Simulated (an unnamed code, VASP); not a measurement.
# TiSi: VASP beside the unnamed code

Contents of INCAR:

```
SYSTEM = TiSi
PREC     = Accurate       ! precision mode
ENCUT    = 500            ! plane-wave cutoff, eV
EDIFF    = 1E-6           ! SCF threshold, eV
ISMEAR   = 0              ! smearing method
SIGMA    = 0.15           ! smearing width, eV
LREAL    = .False.        ! projectors in reciprocal space
LASPH    = .True.         ! aspherical terms in the spheres
NELM     = 120            ! most SCF steps
ALGO     = Normal         ! electronic algorithm
ISIF     = 2              ! what is computed and relaxed
LWAVE    = .False.        ! write WAVECAR
LCHARG   = .False.        ! write CHGCAR
GGA      = PS             ! functional
NBANDS   = 15             ! bands
GGA_COMPAT= .False.
```

File KPOINTS:

```
Automatic mesh
0
Gamma
  18 18 12
  0 0 0
```

Contents of POSCAR:

```
TiSi
1.0
    1.8161780000     -2.1176240000      0.0000000000
    1.8161780000      2.1176240000      0.0000000000
    0.0000000000      0.0000000000      3.8039340000
Ti Si
1 1
Direct
    0.5000000000      0.5000000000      0.0000000000
    0.0050908952      0.0664350293      0.5341498592
```

Input for the unnamed code:

```yaml
crystal:
  lattice:
    - [1.816178, -2.117624, 0.0]
    - [1.816178, 2.117624, 0.0]
    - [0.0, 0.0, 3.803934]
  atoms:
    - { symbol: Ti, position: [0.5, 0.5, 0.0] }
    - { symbol: Si, position: [0.0050908952, 0.0664350293, 0.5341498592] }
basis:
  ecutwfc: 420
kpoints:
  mp_grid: { grid: [18, 18, 12] }
hamiltonian:
  xc: pbesol
scf:
  occupations: { method: gaussian, width: 0.15 }
output:
  forces: true
  stress: true
  eigenvalues: true
```

Change from the starting cell: all Si atoms moved +0.225 Å, as atom 2 along Cartesian [1 1 1].

Alike in both runs: task single point; functional PBEsol; k mesh 18 × 18 × 12; occupations gaussian, width 0.15 eV; no spin polarisation.

|  | VASP | unnamed code |
| --- | --- | --- |
| version | VASP 6.6.1 | unnamed code |
| potentials or method | VASP PAW PBE potentials, release 64 (Ti_sv, Si) | scalar-relativistic, plane waves, PAW |
| plane-wave cutoff (eV) | 500 | 420 |
| valence electrons in the cell | 16 | 16 |

VASP gave:

```
gap on the k mesh at the Fermi level (eV)                     : none
pressure (GPa)                                                : -1.9
traceless stress, the component that is largest in VASP (GPa) : 2.64
rms of the force components (eV/Å)                            : 0.800
```

Q: Which values does the unnamed code return?

A: gap on the k mesh at the Fermi level (eV): none; pressure (GPa): -1.9; traceless stress, the component that is largest in VASP (GPa): 2.62; rms of the force components (eV/Å): 0.797.

VASP's potentials were made for PBE, not for PBEsol. Atom by atom the forces differ by 0.003 eV/Å (rms over components). A gap of «none» marks a metal or a gap that the smearing closes.

Time and hardware:

|  | VASP | unnamed code |
| --- | --- | --- |
| wall time | not given | 28 s |
| run on | 1 core | 1 thread |
| processor | AMD EPYC 9755 | Intel Xeon 6975P-C (Granite Rapids) |
| launch command | `mpirun -np 1 vasp_std > vasp.out` | `dft run input.yaml --threads 1 --pin off --max-ram 2560MiB --backend cpu --events-out ev --progress --plain --runs-dir out` |

Each time is that of a single run on a shared host, so it is rough. A time includes anything else that the run computed. The unnamed code was a development build. These times show the scale of the cost.
